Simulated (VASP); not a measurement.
# ZrIn2Te2 (P-6m2) in VASP: a series of runs

The runs below take ZrIn2Te2 through single point, with PBE.

All numbers are computed with VASP 6.6.1; they aren't measurements. Logs are shortened: lines on timing, memory, paths and dates and some standing lists are left out, and cuts for length are marked.

**1. The cell of the first run**

The structure is hexagonal, space group P-6m2 (No. 187). The conventional cell has a = 5.496 Å, b = 5.496 Å, c = 5.698 Å, α = 90.00°, β = 90.00°, γ = 120.00°. Zr (site symmetry -6m2) has 2 Te at 2.85 Å and 6 In at 3.46 Å within 3.8 Å. Within 3.7 Å of In (site symmetry 3m) lie 2 In at 2.77 to 2.93 Å and 3 Zr at 3.46 Å and 6 Te at 3.49 Å. Te (site symmetry -6m2) has 3 Te at 3.17 Å and 6 In at 3.49 Å and 6 Zr at 4.26 Å within 4.3 Å. Within 3.8 Å of Te (site symmetry -6m2) lie 2 Zr at 2.85 Å and 3 Te at 3.17 Å and 6 In at 3.49 Å.

The cell was generated, and may not be a known phase.

**2. Single point, PBE**

Contents of INCAR:

```
SYSTEM = ZrIn2Te2
PREC = Accurate
ENCUT = 500
EDIFF = 1E-6
ISMEAR = 0
SIGMA = 0.2
LREAL = .FALSE.
LASPH = .TRUE.
NELM = 120
ALGO = Normal
ISIF = 2
LWAVE = .FALSE.
LCHARG = .FALSE.
GGA = PE
NBANDS = 33
GGA_COMPAT = .FALSE.
```

Contents of KPOINTS:

```
Automatic mesh
0
G
  4 4 2
  0 0 0
```

Contents of POSCAR:

```
ZrIn2Te2
1.0
    5.4955798969      0.0000000034      0.0000000000
   -2.7477899514      4.7593117975      0.0000000000
    0.0000000000      0.0000000000      5.6984284353
Zr In Te
1 2 2
Direct
    0.0000000000      0.0000000000      0.5000000000
    0.6666666667      0.3333333333      0.7431831174
    0.6666666667      0.3333333333      0.2568168826
    0.3333333333      0.6666666667      0.0000000000
    0.0000000000      0.0000000000      0.0000000000
```

Potentials or basis: VASP PAW PBE potentials, release 64 (Zr_sv, In_d, Te).

Started as:

```bash
$ cat potpaw_PBE.64/Zr_sv/POTCAR potpaw_PBE.64/In_d/POTCAR potpaw_PBE.64/Te/POTCAR > POTCAR
$ mpirun -np 1 vasp_std > vasp.out
```

OUTCAR:

```text
SYSTEM = ZrIn2Te2
   PREC = Accurate
   ENCUT = 500
   EDIFF = 1E-6
   ISMEAR = 0
   LREAL = .FALSE.
   LASPH = .TRUE.
   NELM = 120
   ISIF = 2
   GGA = PE

 ion  position               nearest neighbor table
   1  0.000  0.000  0.500-   5 2.85   5 2.85   2 3.46   3 3.46   2 3.46   3 3.46   2 3.46   3 3.46

   2  0.667  0.333  0.743-   3 2.77   3 2.93   1 3.46   1 3.46   1 3.46   4 3.49   4 3.49   5 3.49
                             5 3.49   5 3.49   4 3.49
   3  0.667  0.333  0.257-   2 2.77   2 2.93   1 3.46   1 3.46   1 3.46   4 3.49   4 3.49   5 3.49
                             5 3.49   5 3.49   4 3.49
   4  0.333  0.667  0.000-   5 3.17   5 3.17   5 3.17   2 3.49   3 3.49   2 3.49   3 3.49   2 3.49
                             3 3.49
   5  0.000  0.000  0.000-   1 2.85   1 2.85   4 3.17   4 3.17   4 3.17   3 3.49   2 3.49   3 3.49
                             2 3.49   3 3.49   2 3.49

  LATTYP: Found a hexagonal cell.
 ALAT       =     5.4955798969
 C/A-ratio  =     1.0369112163

  Lattice vectors:

 A1 = (   5.4955798969,   0.0000000034,   0.0000000000)
 A2 = (  -2.7477899514,   4.7593117975,   0.0000000000)
 A3 = (   0.0000000000,   0.0000000000,   5.6984284353)

Analysis of symmetry for initial positions (statically):
=====================================================================
 Subroutine PRICEL returns:
 Original cell was already a primitive cell.

 Routine SETGRP: Setting up the symmetry group for a
 hexagonal supercell.

 Subroutine GETGRP returns: Found 12 space group operations
 (whereof 12 operations were pure point group operations)
 out of a pool of 24 trial point group operations.

The static configuration has the point symmetry D_3h.

Analysis of symmetry for dynamics (positions and initial velocities):
=====================================================================
 Subroutine PRICEL returns:
 Original cell was already a primitive cell.

 Routine SETGRP: Setting up the symmetry group for a
 hexagonal supercell.

 Subroutine GETGRP returns: Found 12 space group operations
 (whereof 12 operations were pure point group operations)
 out of a pool of 24 trial point group operations.

The dynamic configuration has the point symmetry D_3h.

 Subroutine INISYM returns: Found 12 space group operations
 (whereof 12 operations are pure point group operations),
 and found     1 'primitive' translations
[... 81 lines left out ...]
   LASPH  =      T    aspherical Exc in radial PAW
   ENCUT  =  500.0 eV  36.75 Ry    6.06 a.u.  10.02 10.02 10.39*2*pi/ulx,y,z
   NELM   =    120;   NELMIN=  2; NELMDL= -5     # of ELM steps
   EDIFF  = 0.1E-05   stopping-criterion for ELM
   LREAL  =      F    real-space projection
   EDIFFG = 0.1E-04   stopping-criterion for IOM
   NSW    =      0    number of steps for IOM
   IBRION =     -1    ionic relax: 0-MD 1-quasi-New 2-CG
   NFREE  =      0    steps in history (QN), initial steepest desc. (CG)
   ISIF   =      2    stress and relaxation
   ISYM   =      2    0-nonsym 1-usesym 2-fastsym
   POTIM  = 0.5000    time-step for ionic-motion
   TEBEG  =    0.0;   TEEND  =   0.0 temperature during run
   PSTRESS=    0.0 pullay stress
   NELECT =      50.0000    total number of electrons
   NUPDOWN=      -1.0000    fix difference up-down
   EMIN   =  10.00;   EMAX   =-10.00  energy-range for DOS
   EFERMI =   0.00;   METHOD = LEGACY
   ISMEAR =     0;   SIGMA  =   0.20  broadening in eV -4-tet -1-fermi 0-gaus
   EFERMI_NEDOS =   21; number of points for ismear=-14 and -15
   IALGO  =     38    algorithm
   IMIX   =      4    mixing-type and parameters
     AMIX     =   0.40;   BMIX     =  1.00
     AMIX_MAG =   1.60;   BMIX_MAG =  1.00
  volume/ion in A,a.u.               =      29.81       201.16
  Fermi-wavevector in a.u.,A,eV,Ry     =   1.137524  2.149609 17.605406  1.293961
  Thomas-Fermi vector in A             =   2.274229
   LORBIT       =      0    0 simple, 1 ext, 2 COOP (PROOUT), +10 PAW based schemes
   GGA     = PE    functional components
   LHFCALC =     F    Hartree Fock is set to
   AEXX    =    0.0000 exact exchange contribution
   IVDW    =     0    specifies the selected vdW correction
   LEPSILON=     F    determine dielectric tensor
   LRPA    =     F    only Hartree local field effects (RPA)
 non-spin polarized calculation
 Gauss-broadening in eV      SIGMA  =   0.20
  energy-cutoff  :      500.00
  volume of cell :      149.04
 maximum number of plane-waves:      3794
   NGX = 21   NGY = 21   NGZ = 21

 number of electron      50.0000003 magnetization

 Free energy of the ion-electron system (eV)
  ---------------------------------------------------
  ext. energy  EPLUGINS =         0.00000000
  ---------------------------------------------------
  free energy    TOTEN  =       -18.42372143 eV

  energy without entropy =      -18.32529245  energy(sigma->0) =      -18.37450694

 E-fermi :   6.7441     XC(G=0):  -9.6485

 val. band max:        6.6948132461   @ k =   0.2500  -0.0000   0.5000
 cond. band min:       6.8018694700   @ k =   0.5000  -0.0000   0.0000
 fundamental gap:      0.1070562239
 Fermi energy:         6.7440850882

 k-point     1 :       0.0000    0.0000    0.0000
  band No.  band energies     occupation
      1     -43.2119      2.00000
      2     -21.2388      2.00000
      3     -21.2388      2.00000
      4     -21.1676      2.00000
      5      -8.0861      2.00000
      6      -7.7217      2.00000
[... 277 lines left out ...]
     32      10.7045      0.00000
     33      11.1269      0.00000

------------------------ aborting loop because EDIFF is reached ----------------------------------------

  FORCE on cell =-STRESS in cart. coord.  units (eV):
  Direction    XX          YY          ZZ          XY          YZ          ZX
  --------------------------------------------------------------------------------------
  -------------------------------------------------------------------------------------
  Total       -0.0253284     -0.0253284      0.6349200      0.0000000      0.0000000      0.0000000
  in kB       -0.2722731     -0.2722731      6.8252220      0.0000000      0.0000000      0.0000000
  external PRESSURE =       2.0935586 kB  Pullay stress =       0.0000000 kB

 VOLUME and BASIS-vectors are now :
 -----------------------------------------------------------------------------
  energy-cutoff  :      500.00
  volume of cell :      149.04
      direct lattice vectors                 reciprocal lattice vectors
     5.495579897  0.000000003  0.000000000     0.181964418  0.105057206  0.000000000
    -2.747789951  4.759311797  0.000000000    -0.000000000  0.210114412  0.000000000
     0.000000000  0.000000000  5.698428435     0.000000000  0.000000000  0.175486981

 POSITION                                       TOTAL-FORCE (eV/Angst)
 -----------------------------------------------------------------------------------
      0.00000      0.00000      2.84921         0.000000      0.000000      0.000000
      2.74779      1.58644      4.23498         0.000000     -0.000000      0.064479
      2.74779      1.58644      1.46345        -0.000000     -0.000000     -0.064479
     -0.00000      3.17287      0.00000        -0.000000      0.000000      0.000000
      0.00000      0.00000      0.00000        -0.000000      0.000000      0.000000
 -----------------------------------------------------------------------------------
    total drift:                               -0.000000      0.000000      0.000000

  FREE ENERGIE OF THE ION-ELECTRON SYSTEM (eV)
  ---------------------------------------------------
  free  energy   TOTEN  =       -18.4237214329 eV

  energy  without entropy=      -18.3252924534  energy(sigma->0) =      -18.37450694
```

Wall time 66 s (1 thread of Intel Xeon (Emerald Rapids), shared host); peak memory 0.25 GiB.

What came out:

```yaml
Free_energy: -18.4237 eV
Pressure: 0.2 GPa
Largest_force: 0.064 eV/Å
Band_gap_on_the_k_mesh: zero (bands 25 and 26 overlap by 0.97 eV)
```

Forces on the atoms (eV/Å):
```
Zr   0.000  0.000  0.000
In   0.000  0.000  0.064
In   0.000  0.000 -0.064
Te   0.000  0.000  0.000
Te   0.000  0.000  0.000
```

Stress tensor (GPa, compression positive):
```
-0.03  0.00  0.00
 0.00 -0.03  0.00
 0.00  0.00  0.68
```

Levels at points of the mesh, in eV from the Fermi level:
```
           k point  band 21  band 22  band 23  band 24  band 25  band 26  band 27  band 28  band 29  band 30
(0.00, 0.00, 0.00)    -2.59    -2.59    -1.59    -0.92    -0.15    -0.15     0.59     0.59     0.71     1.47
(0.50, 0.00, 0.00)    -2.91    -1.50    -0.86    -0.50    -0.07     0.06     0.24     0.77     0.78     1.47
(0.00, 0.00, 0.50)    -3.88    -2.15    -2.15    -1.23    -0.76    -0.76     1.51     1.51     2.31     2.36
(0.50, 0.00, 0.50)    -2.73    -1.14    -0.49    -0.28    -0.05     0.10     0.95     1.33     1.37     1.80
```

Caveat: the k points lie up to 0.55 Å⁻¹ apart, too coarse for converged energies and pressures of a metal; spin-orbit coupling is left out, which moves the levels of the heavy elements.

**3. Single point, PBE**

This run uses another cell than the first one, of 30.68 Å³/atom.

Contents of INCAR:

```
SYSTEM = ZrIn2Te2
PREC     = Accurate       ! precision mode
ENCUT    = 500            ! plane-wave cutoff, eV
EDIFF    = 1E-6           ! SCF threshold, eV
ISMEAR   = 0              ! smearing method
SIGMA    = 0.2            ! smearing width, eV
LREAL    = .FALSE.        ! projectors in reciprocal space
LASPH    = .TRUE.         ! aspherical terms in the spheres
NELM     = 120            ! most SCF steps
ALGO     = Normal         ! electronic algorithm
ISIF     = 2              ! what is computed and relaxed
LWAVE    = .FALSE.        ! write WAVECAR
LCHARG   = .TRUE.         ! write CHGCAR
GGA      = PE             ! functional
LELF     = .TRUE.         ! ELF
LVHAR    = .TRUE.       
NBANDS   = 33             ! bands
GGA_COMPAT= .FALSE.
```

Contents of KPOINTS:

```
Automatic mesh
0
G
  5 5 2
  0 0 0
```

Contents of POSCAR:

```
ZrIn2Te2
1.0
    3.8300496011      0.0000000000      0.0000000000
   -1.9150248006      3.3169202523      0.0000000000
    0.0000000000      0.0000000000     12.0732894309
Zr In Te
1 2 2
Direct
    0.0000000000      0.0000000000      0.5000000000
    0.3333333333      0.6666666667      0.8714926576
    0.3333333333      0.6666666667      0.1285073424
    0.6666666667      0.3333333333      0.6576239635
    0.6666666667      0.3333333333      0.3423760365
```

Potentials or basis: VASP PAW PBE potentials, release 64 (Zr_sv, In_d, Te).

Started as:

```bash
$ cat potpaw_PBE.64/Zr_sv/POTCAR potpaw_PBE.64/In_d/POTCAR potpaw_PBE.64/Te/POTCAR > POTCAR
$ mpirun -np 1 vasp_std > vasp.out
```

It took 66 s on 1 thread of Intel Xeon 8481C, shared host; peak memory 0.27 GiB.

It converged, with:

| Item | Value |
| --- | --- |
| Free energy | -22.0240 eV |
| Pressure | 0.1 GPa |
| Largest force | 0.018 eV/Å |
| Band gap on the k mesh | zero (bands 25 and 26 overlap by 1.12 eV) |

Forces on the atoms (eV/Å):
```
Zr   0.000  0.000  0.000
In   0.000  0.000 -0.008
In   0.000  0.000  0.008
Te   0.000  0.000 -0.018
Te   0.000  0.000  0.018
```

Stress tensor (GPa, compression positive):
```
0.08 0.00 0.00
0.00 0.08 0.00
0.00 0.00 0.20
```

Levels at points of the mesh, in eV from the Fermi level:
```
           k point  band 22  band 23  band 24  band 25  band 26  band 27  band 28  band 29
(0.00, 0.00, 0.00)    -0.88    -0.58    -0.58    -0.37     2.04     2.49     2.49     2.58
(0.00, 0.00, 0.50)    -1.29    -0.58    -0.58     0.76     2.37     2.47     2.47     2.59
```

Caveat: the k points lie up to 0.38 Å⁻¹ apart, too coarse for converged energies and pressures of a metal; spin-orbit coupling is left out, which moves the levels of the heavy elements.

The gap in the log of VASP goes by the Fermi energy; the results here count the filled bands.